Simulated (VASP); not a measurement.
# Ti2Cl (Fd-3m) in VASP: single point with PBE

Aim: the single point of Ti2Cl with PBE.

Program: VASP 6.6.1. These are calculated values, not measurements. Logs are shortened: lines on timing, memory, paths and dates and some standing lists are left out, and cuts for length are marked.

### Step 1. The cell of the first run

It takes space group Fd-3m (No. 227, cubic). Conventional cell: a = 7.771 Å, b = 7.771 Å, c = 7.771 Å, α = 90.00°, β = 90.00°, γ = 90.00°. Ti (site symmetry -3m) has 6 Ti at 2.75 Å and 6 Cl at 3.22 Å within 3.6 Å. Within 4.2 Å of Cl (site symmetry -43m) lie 12 Ti at 3.22 Å and 4 Cl at 3.37 Å.

### Step 2. Single point, PBE

The input, POSCAR:

```
Ti2Cl
1.0
    0.0000000000      3.8855793757      3.8855793757
    3.8855793757      0.0000000000      3.8855793757
    3.8855793757      3.8855793757      0.0000000000
Ti Cl
4 2
Direct
    0.6250000000      0.6250000000      0.6250000000
    0.1250000000      0.6250000000      0.6250000000
    0.6250000000      0.6250000000      0.1250000000
    0.6250000000      0.1250000000      0.6250000000
    0.0000000000      0.0000000000      0.0000000000
    0.2500000000      0.2500000000      0.2500000000
```

The input, INCAR.step1:

```
PREC = Accurate
ENCUT = 520
EDIFF = 1E-7
ISMEAR = 0
SIGMA = 0.1
LREAL = False
LASPH = True
NELM = 80
ALGO = Normal
ISIF = 2
LWAVE = False
LCHARG = True
LMAXMIX = 4
GGA = PE
NBANDS = 40
```

The input, KPOINTS.step1:

```
Automatic mesh
0
Gamma
  8 8 8
```

The input, INCAR.step2:

```
PREC = Accurate
ENCUT = 520
EDIFF = 1E-7
ISMEAR = -5
SIGMA = 0.1
LREAL = False
LASPH = True
NELM = 80
ALGO = Normal
ISIF = 2
LWAVE = False
LCHARG = False
LMAXMIX = 4
GGA = PE
LORBIT = 11
NBANDS = 40
NEDOS = 1001
ICHARG = 11
```

The input, KPOINTS.step2:

```
Automatic mesh
0
Gamma
  12 12 12
```

Potentials or basis: VASP PAW PBE potentials, release 64 (Ti_sv, Cl).

On the command line:

```sh
$ cat potpaw_PBE.64/Ti_sv/POTCAR potpaw_PBE.64/Cl/POTCAR > POTCAR
$ cp INCAR.step1 INCAR
$ cp KPOINTS.step1 KPOINTS
$ mpirun -np 1 vasp_std > vasp.out
$ cp INCAR.step2 INCAR
$ cp KPOINTS.step2 KPOINTS
$ mpirun -np 1 vasp_std > vasp.out
```

OUTCAR:

```text
PREC = Accurate
   ENCUT = 520
   EDIFF = 1E-7
   ISMEAR = -5
   LREAL = False
   LASPH = True
   NELM = 80
   ISIF = 2
   GGA = PE
   LORBIT = 11
   ICHARG = 11

 ion  position               nearest neighbor table
   1  0.625  0.625  0.625-   2 2.75   3 2.75   4 2.75   3 2.75   4 2.75   2 2.75
   2  0.125  0.625  0.625-   1 2.75   3 2.75   4 2.75   1 2.75   3 2.75   4 2.75
   3  0.625  0.625  0.125-   1 2.75   1 2.75   2 2.75   4 2.75   4 2.75   2 2.75
   4  0.625  0.125  0.625-   1 2.75   3 2.75   1 2.75   2 2.75   3 2.75   2 2.75
   5  0.000  0.000  0.000-
   6  0.250  0.250  0.250-

  LATTYP: Found a face centered cubic cell.
 ALAT       =     7.7711587514

  Lattice vectors:

 A1 = (   0.0000000000,   3.8855793757,   3.8855793757)
 A2 = (   3.8855793757,   0.0000000000,   3.8855793757)
 A3 = (   3.8855793757,   3.8855793757,   0.0000000000)

Analysis of symmetry for initial positions (statically):
=====================================================================
 Subroutine PRICEL returns:
 Original cell was already a primitive cell.

 Routine SETGRP: Setting up the symmetry group for a
 face centered cubic supercell.

 Subroutine GETGRP returns: Found 48 space group operations
 (whereof 24 operations were pure point group operations)
 out of a pool of 48 trial point group operations.

The static configuration has the point symmetry T_d .
 The point group associated with its full space group is O_h .

Analysis of symmetry for dynamics (positions and initial velocities):
=====================================================================
 Subroutine PRICEL returns:
 Original cell was already a primitive cell.

 Routine SETGRP: Setting up the symmetry group for a
 face centered cubic supercell.

 Subroutine GETGRP returns: Found 48 space group operations
 (whereof 24 operations were pure point group operations)
 out of a pool of 48 trial point group operations.

The dynamic configuration has the point symmetry T_d .
 The point group associated with its full space group is O_h .

 Subroutine INISYM returns: Found 48 space group operations
 (whereof 24 operations are pure point group operations),
 and found     1 'primitive' translations

----------------------------------------------------------------------------------------

                                     Primitive cell

  volume of cell :     117.3268

  direct lattice vectors                    reciprocal lattice vectors
     0.000000000  3.885579376  3.885579376    -0.128680938  0.128680938  0.128680938
     3.885579376  0.000000000  3.885579376     0.128680938 -0.128680938  0.128680938
     3.885579376  3.885579376  0.000000000     0.128680938  0.128680938 -0.128680938

  length of vectors
     5.495039051  5.495039051  5.495039051     0.222881923  0.222881923  0.222881923

  position of ions in fractional coordinates (direct lattice)
     0.625000000  0.625000000  0.625000000
     0.125000000  0.625000000  0.625000000
     0.625000000  0.625000000  0.125000000
     0.625000000  0.125000000  0.625000000
     0.000000000  0.000000000  0.000000000
     0.250000000  0.250000000  0.250000000

  ion indices of the primitive-cell ions
   primitive index   ion index
                 1           1
                 2           2
                 3           3
                 4           4
                 5           5
                 6           6

----------------------------------------------------------------------------------------

 KPOINTS: Automatic mesh

Automatic generation of k-mesh.
 Grid dimensions read from file:
 generate k-points for:   12   12   12

 Generating k-lattice:

  Cartesian coordinates                     Fractional coordinates (reciprocal lattice)
    -0.010723412  0.010723412  0.010723412     0.083333333  0.000000000  0.000000000
     0.010723412 -0.010723412  0.010723412     0.000000000  0.083333333  0.000000000
     0.010723412  0.010723412 -0.010723412     0.000000000  0.000000000  0.083333333

  Length of vectors
     0.018573494  0.018573494  0.018573494

  Shift w.r.t. Gamma in fractional coordinates (k-lattice)
     0.000000000  0.000000000  0.000000000

 TETIRR: Found    247 inequivalent tetrahedra from    10368

 Subroutine IBZKPT returns following result:
 ===========================================

 Found     72 irreducible k-points:

 Following reciprocal coordinates:
            Coordinates               Weight
  0.000000  0.000000  0.000000      1.000000
  0.083333  0.000000  0.000000      8.000000
  0.166667  0.000000  0.000000      8.000000
  0.250000  0.000000  0.000000      8.000000
  0.333333  0.000000  0.000000      8.000000
  0.416667  0.000000  0.000000      8.000000
[... 16 lines left out ...]
  0.500000  0.166667  0.000000     24.000000
 -0.416667  0.166667  0.000000     24.000000
 [... further k-points ...]
   k-points           NKPTS =     72   k-points in BZ     NKDIM =     72   number of bands    NBANDS=     40
   number of dos      NEDOS =   1001   number of ions     NIONS =      6
   total plane-waves  NPLWV =  74088
   dimension x,y,z NGX =    42 NGY =   42 NGZ =   42
   dimension x,y,z NGXF=    84 NGYF=   84 NGZF=   84
   ions per type =               4   2
   NGX,Y,Z   is equivalent  to a cutoff of  12.71, 12.71, 12.71 a.u.
   NGXF,Y,Z  is equivalent  to a cutoff of  25.41, 25.41, 25.41 a.u.
 SYSTEM =  unknown system
   PREC   = accura    normal or accurate (medium, high low for compatibility)
   ISTART =      0    job   : 0-new  1-cont  2-samecut
   ICHARG =     11    charge: 1-file 2-atom 10-const
   ISPIN  =      1    spin polarized calculation?
   LNONCOLLINEAR =      F non collinear calculations
   LSORBIT =      F    spin-orbit coupling
   LASPH  =      T    aspherical Exc in radial PAW
   ENCUT  =  520.0 eV  38.22 Ry    6.18 a.u.  10.22 10.22 10.22*2*pi/ulx,y,z
   NELM   =     80;   NELMIN=  2; NELMDL=  0     # of ELM steps
   EDIFF  = 0.1E-06   stopping-criterion for ELM
   LREAL  =      F    real-space projection
   EDIFFG = 0.1E-05   stopping-criterion for IOM
   NSW    =      0    number of steps for IOM
   IBRION =     -1    ionic relax: 0-MD 1-quasi-New 2-CG
   NFREE  =      0    steps in history (QN), initial steepest desc. (CG)
   ISIF   =      2    stress and relaxation
   ISYM   =      2    0-nonsym 1-usesym 2-fastsym
   POTIM  = 0.5000    time-step for ionic-motion
   TEBEG  =    0.0;   TEEND  =   0.0 temperature during run
   PSTRESS=    0.0 pullay stress
   NELECT =      62.0000    total number of electrons
   NUPDOWN=      -1.0000    fix difference up-down
   EMIN   =  10.00;   EMAX   =-10.00  energy-range for DOS
   EFERMI =   0.00;   METHOD = LEGACY
   ISMEAR =    -5;   SIGMA  =   0.10  broadening in eV -4-tet -1-fermi 0-gaus
   EFERMI_NEDOS =   21; number of points for ismear=-14 and -15
   IALGO  =     38    algorithm
   IMIX   =      4    mixing-type and parameters
     AMIX     =   0.40;   BMIX     =  1.00
     AMIX_MAG =   1.60;   BMIX_MAG =  1.00
  volume/ion in A,a.u.               =      19.55       131.96
  Fermi-wavevector in a.u.,A,eV,Ry     =   1.323548  2.501143 23.834395  1.751779
  Thomas-Fermi vector in A             =   2.453148
   LORBIT       =     11    0 simple, 1 ext, 2 COOP (PROOUT), +10 PAW based schemes
   GGA     = PE    functional components
   LHFCALC =     F    Hartree Fock is set to
   AEXX    =    0.0000 exact exchange contribution
   IVDW    =     0    specifies the selected vdW correction
   LEPSILON=     F    determine dielectric tensor
   LRPA    =     F    only Hartree local field effects (RPA)
 non-spin polarized calculation
 Fermi weights with tetrahedron method with Bloechl corrections
  energy-cutoff  :      520.00
  volume of cell :      117.33
 maximum number of plane-waves:      3178
 NGX is ok and might be reduce to    42

 number of electron      61.9999996 magnetization

 Free energy of the ion-electron system (eV)
  ---------------------------------------------------
  ext. energy  EPLUGINS =         0.00000000
  ---------------------------------------------------
  free energy    TOTEN  =       -31.94687676 eV

  energy without entropy =      -31.94687676  energy(sigma->0) =      -31.94687676

 E-fermi :   7.1759     XC(G=0): -10.4505

 val. band max:        7.1719734668   @ k =  -0.4167   0.4167   0.0000
 cond. band min:       7.1548724444   @ k =  -0.3333   0.2500   0.0833
 fundamental gap:     -0.0171010223
 Fermi energy:         7.1758556507

 k-point     1 :       0.0000    0.0000    0.0000
  band No.  band energies     occupation
      1     -49.6864      2.00000
      2     -49.5312      2.00000
      3     -49.5312      2.00000
      4     -49.5312      2.00000
      5     -26.2636      2.00000
      6     -26.1795      2.00000
[... 32 lines left out ...]
     39       9.4758      0.00000
     40       9.5782      0.00000

 k-point     2 :       0.0833    0.0000    0.0000
  band No.  band energies     occupation
      1     -49.6845      2.00000
      2     -49.5332      2.00000
      3     -49.5312      2.00000
      4     -49.5312      2.00000
      5     -26.2538      2.00000
      6     -26.1767      2.00000
[... 935 lines left out ...]
     39       8.4907      0.00000
     40       8.6360      0.00000

 k-point    24 :      -0.4167    0.1667    0.0000
  band No.  band energies     occupation
      1     -49.6418      2.00000
      2     -49.5769      2.00000
      3     -49.5313      2.00000
      4     -49.5313      2.00000
      5     -26.1776      2.00000
      6     -26.1382      2.00000
[... 32 lines left out ...]
     39       8.4769      0.00000
     40       8.6051      0.00000

 [... further k-points ...]

------------------------ aborting loop because EDIFF is reached ----------------------------------------

  FORCE on cell =-STRESS in cart. coord.  units (eV):
  Direction    XX          YY          ZZ          XY          YZ          ZX
  --------------------------------------------------------------------------------------
  -------------------------------------------------------------------------------------
  Total       -0.1426787     -0.1426787     -0.1426787     -0.0000000      0.0000000      0.0000000
  in kB       -1.9483744     -1.9483744     -1.9483744     -0.0000000      0.0000000      0.0000000
  external PRESSURE =      -1.9483744 kB  Pullay stress =       0.0000000 kB

 VOLUME and BASIS-vectors are now :
 -----------------------------------------------------------------------------
  energy-cutoff  :      520.00
  volume of cell :      117.33
      direct lattice vectors                 reciprocal lattice vectors
     0.000000000  3.885579376  3.885579376    -0.128680938  0.128680938  0.128680938
     3.885579376  0.000000000  3.885579376     0.128680938 -0.128680938  0.128680938
     3.885579376  3.885579376  0.000000000     0.128680938  0.128680938 -0.128680938

 POSITION                                       TOTAL-FORCE (eV/Angst)
 -----------------------------------------------------------------------------------
      4.85697      4.85697      4.85697        -0.000000      0.000000     -0.000000
      4.85697      2.91418      2.91418        -0.000000      0.000000     -0.000000
      2.91418      2.91418      4.85697        -0.000000      0.000000     -0.000000
      2.91418      4.85697      2.91418        -0.000000      0.000000     -0.000000
      0.00000      0.00000      0.00000        -0.000000     -0.000000     -0.000000
      1.94279      1.94279      1.94279         0.000000      0.000000      0.000000
 -----------------------------------------------------------------------------------
    total drift:                                0.000000      0.000000      0.000000

  FREE ENERGIE OF THE ION-ELECTRON SYSTEM (eV)
  ---------------------------------------------------
  free  energy   TOTEN  =       -31.9468767590 eV

  energy  without entropy=      -31.9468767590  energy(sigma->0) =      -31.94687676

 total charge

# of ion       s       p       d       tot
------------------------------------------
    1        2.241   6.035   2.050  10.326
    2        2.241   6.035   2.050  10.326
    3        2.241   6.035   2.050  10.326
    4        2.241   6.035   2.050  10.326
    5        1.643   3.364   0.000   5.007
    6        1.643   3.364   0.000   5.007
--------------------------------------------------
tot         12.249  30.869   8.200  51.318
```

Run time: 10 min. Hardware: 1 thread of Intel Xeon 6975P-C (Granite Rapids), shared host; peak memory 0.41 GiB.

Results:

- Valence electrons inside the program's atomic spheres: Ti 10.33; Cl 5.01

Levels at points of the mesh, in eV from the Fermi level:
```
           k point  band 27  band 28  band 29  band 30  band 31  band 32  band 33  band 34  band 35  band 36
(0.00, 0.00, 0.00)    -1.70    -1.70    -1.21    -0.57    -0.57     0.71     0.71     0.71     2.08     2.08
(0.50, 0.00, 0.00)    -1.10    -0.99    -0.74    -0.08     0.31     0.31     0.39     0.39     0.71     0.71
(0.50, 0.50, 0.00)    -0.46    -0.46    -0.17    -0.17     0.14     0.14     0.51     0.51     0.70     0.70
```
